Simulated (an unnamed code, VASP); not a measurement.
## Two plane-wave programs on SiO2

Contents of INCAR:

```
SYSTEM = SiO2
PREC = Accurate
ENCUT = 600
EDIFF = 1E-6
ISMEAR = 0
SIGMA = 0.01
LREAL = .False.
LASPH = .True.
NELM = 120
ALGO = Normal
ISIF = 2
LWAVE = .False.
LCHARG = .False.
GGA = PE
NBANDS = 82
GGA_COMPAT = .False.
```

The input KPOINTS:

```
Automatic mesh
0
Gamma
  1 1 1
  0 0 0
```

Contents of POSCAR:

```
SiO2
1.0
    0.0000000000      5.0813926245      7.0944097522
    5.0813926245      0.0000000000      7.0944097522
    5.0813926245      5.0813926245      0.0000000000
Si O
8 16
Direct
    0.2500000000      0.2500000000      0.4557662946
    0.7500000000      0.7500000000      0.9557662946
    0.0807662946      0.6692337054      0.1250000000
    0.5807662946      0.1692337054      0.6250000000
    0.4192337054      0.8307662946      0.3750000000
    0.9192337054      0.3307662946      0.8750000000
    0.0000000000      0.0000000000      0.2942337054
    0.5000000000      0.5000000000      0.7942337054
    0.0892867349      0.2360795005      0.6696805068
    0.5892867349      0.7360795005      0.1696805068
    0.4860795005      0.3392867349      0.7549532578
    0.9860795005      0.8392867349      0.2549532578
    0.4107132651      0.2639204995      0.4950467422
    0.9107132651      0.7639204995      0.9950467422
    0.2053194932      0.8700467422      0.3889204995
    0.7053194932      0.3700467422      0.8889204995
    0.0139204995      0.1607132651      0.0803194932
    0.5139204995      0.6607132651      0.5803194932
    0.3799532578      0.0446805068      0.3610795005
    0.8799532578      0.5446805068      0.8610795005
    0.2946805068      0.6299532578      0.9642867349
    0.7946805068      0.1299532578      0.4642867349
    0.1200467422      0.4553194932      0.2857132651
    0.6200467422      0.9553194932      0.7857132651
```

Input for the unnamed code:

```yaml
crystal:
  lattice:
    - [0.0, 5.0813926245, 7.0944097522]
    - [5.0813926245, 0.0, 7.0944097522]
    - [5.0813926245, 5.0813926245, 0.0]
  atoms:
    - { symbol: Si, position: [0.25, 0.25, 0.4557662946] }
    - { symbol: Si, position: [0.75, 0.75, 0.9557662946] }
    - { symbol: Si, position: [0.0807662946, 0.6692337054, 0.125] }
    - { symbol: Si, position: [0.5807662946, 0.1692337054, 0.625] }
    - { symbol: Si, position: [0.4192337054, 0.8307662946, 0.375] }
    - { symbol: Si, position: [0.9192337054, 0.3307662946, 0.875] }
    - { symbol: Si, position: [0.0, 0.0, 0.2942337054] }
    - { symbol: Si, position: [0.5, 0.5, 0.7942337054] }
    - { symbol: O, position: [0.0892867349, 0.2360795005, 0.6696805068] }
    - { symbol: O, position: [0.5892867349, 0.7360795005, 0.1696805068] }
    - { symbol: O, position: [0.4860795005, 0.3392867349, 0.7549532578] }
    - { symbol: O, position: [0.9860795005, 0.8392867349, 0.2549532578] }
    - { symbol: O, position: [0.4107132651, 0.2639204995, 0.4950467422] }
    - { symbol: O, position: [0.9107132651, 0.7639204995, 0.9950467422] }
    - { symbol: O, position: [0.2053194932, 0.8700467422, 0.3889204995] }
    - { symbol: O, position: [0.7053194932, 0.3700467422, 0.8889204995] }
    - { symbol: O, position: [0.0139204995, 0.1607132651, 0.0803194932] }
    - { symbol: O, position: [0.5139204995, 0.6607132651, 0.5803194932] }
    - { symbol: O, position: [0.3799532578, 0.0446805068, 0.3610795005] }
    - { symbol: O, position: [0.8799532578, 0.5446805068, 0.8610795005] }
    - { symbol: O, position: [0.2946805068, 0.6299532578, 0.9642867349] }
    - { symbol: O, position: [0.7946805068, 0.1299532578, 0.4642867349] }
    - { symbol: O, position: [0.1200467422, 0.4553194932, 0.2857132651] }
    - { symbol: O, position: [0.6200467422, 0.9553194932, 0.7857132651] }
basis:
  ecutwfc: 420
  xc_grid: 2
hamiltonian:
  xc: pbe
  pseudopotentials: { kind: paw, paw: { folder: soft_1 } }
kpoints:
  mp_grid: { grid: [1, 1, 1] }
scf:
  occupations: { method: fixed }
  max_iter: 120
output:
  forces: true
```

Alike in both runs: task single point; functional PBE; k mesh 1 × 1 × 1; no spin polarisation.

```csv
,VASP,unnamed code
version,VASP 6.6.1,unnamed code
potentials or method,"VASP PAW PBE potentials, release 64 (Si, O)",plane-wave PAW DFT
plane-wave cutoff (eV),600,420
occupations,"gaussian, width 0.01 eV",fixed
valence electrons in the cell,128,128
```

VASP gave:

| Quantity | Value |
| --- | --- |
| rms of the force components (eV/Å) | 0.018 |

Question: What did the unnamed code give for the same quantities?

Answer: rms of the force components (eV/Å): 0.012.

Atom by atom the forces differ by 0.010 eV/Å (rms over components).

The k mesh is coarse, so the values compare programs but aren't converged.

How long it took:

|  | unnamed code | VASP |
| --- | --- | --- |
| wall time | 1.5 s | not given |
| run on | 8 threads | 1 core |
| processor | Intel Xeon at 2.5 GHz (Skylake/Cascade Lake) | Intel Xeon 8259CL |
| launch command | `dft run input.yaml --threads 8 --pin off --max-ram 19783MiB --backend cpu --events-out ev --progress --plain --runs-dir out` | `mpirun -np 1 vasp_gam > vasp.out` |

Each time is that of a single run on a host shared with other jobs, which can slow it. A run may also have computed things that aren't shown. The unnamed code was a development build.
